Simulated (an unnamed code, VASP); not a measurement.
Two plane-wave programs on BaCaS2

Contents of POSCAR:

```
BaCaS2
1.0
    4.2452956542      0.0000000000      0.0000000000
    0.0000000000      4.2452956542      0.0000000000
    0.0000000000      0.0000000000      5.9937308346
Ca S Ba
1 2 1
Direct
    0.0000000000      0.0000000000      0.0000000000
    0.0000000000      0.0000000000      0.5000000000
    0.5000000000      0.5000000000      0.0000000000
    0.5000000000      0.5000000000      0.5000000000
```

Contents of INCAR.step1:

```
SYSTEM = BaCaS2
PREC = Accurate ; ENCUT = 520
ISMEAR = 0 ; SIGMA = 0.01
LREAL = .FALSE. ; LASPH = .TRUE.
NELM = 80 ; NBANDS = 24
GGA = PE ; ALGO = Normal
EDIFF = 1E-4 ; LWAVE = .TRUE.
LCHARG = .FALSE.
```

File INCAR.step2:

```
SYSTEM = BaCaS2
PREC = Accurate ; ENCUT = 520
EDIFF = 1E-6 ; ISMEAR = 0
SIGMA = 0.01 ; LREAL = .FALSE.
LASPH = .TRUE. ; NELM = 80
ALGO = Normal ; ISIF = 2
LWAVE = .FALSE. ; LCHARG = .FALSE.
METAGGA = R2SCAN ; LMIXTAU = .TRUE.
NBANDS = 24 ; ISTART = 1
```

KPOINTS

```
Automatic mesh
0
G
  6 6 4
  0 0 0
```

Input for the unnamed code:

```yaml
crystal:
  lattice:
    - [4.2452956542, 0.0, 0.0]
    - [0.0, 4.2452956542, 0.0]
    - [0.0, 0.0, 5.9937308346]
  atoms:
    - { symbol: Ca, position: [0.0, 0.0, 0.0] }
    - { symbol: S, position: [0.0, 0.0, 0.5] }
    - { symbol: Ba, position: [0.5, 0.5, 0.5] }
    - { symbol: S, position: [0.5, 0.5, 0.0] }
kpoints:
  mp_grid: { grid: [6, 6, 4] }
hamiltonian:
  xc: r2scan
scf:
  occupations: { method: fixed }
  n_extra_bands: 5
output:
  forces: true
  stress: true
  eigenvalues: true
```

Alike in both runs: task single point; functional r2SCAN; k mesh 6 × 6 × 4; no spin polarisation.

|  | VASP | unnamed code |
| --- | --- | --- |
| version | VASP 6.6.1 | unnamed code |
| potentials or method | VASP PAW PBE potentials, release 64 (Ca_sv, S, Ba_sv) | plane waves, PAW |
| plane-wave cutoff (eV) | 520 | 500 |
| occupations | gaussian, width 0.01 eV | fixed |
| valence electrons in the cell | 32 | 32 |

```tsv
	VASP	unnamed code	unnamed code less VASP
gap on the k mesh at the Fermi level (eV)	2.37	2.43	+0.060
pressure (GPa)	4.3	3.6	-0.70
```

VASP's potentials were made for PBE, not for r2SCAN.

Spin-orbit coupling is off throughout.

Run times:

|  | unnamed code | VASP |
| --- | --- | --- |
| wall time | 5.1 s | not given |
| run on | 2 threads | 1 core |
| processor | Arm Neoverse V2 | Intel Xeon 8259CL |
| launch command | `dft run input.yaml --threads 2 --pin off --max-ram 2764MiB --backend cpu --events-out ev --progress --plain --runs-dir out` | `mpirun -np 1 vasp_std > vasp.out` |

Each run was timed once on a host shared with other jobs, which can slow it. A time includes anything else that the run computed. The unnamed code was a development build. These times show the scale of the cost.
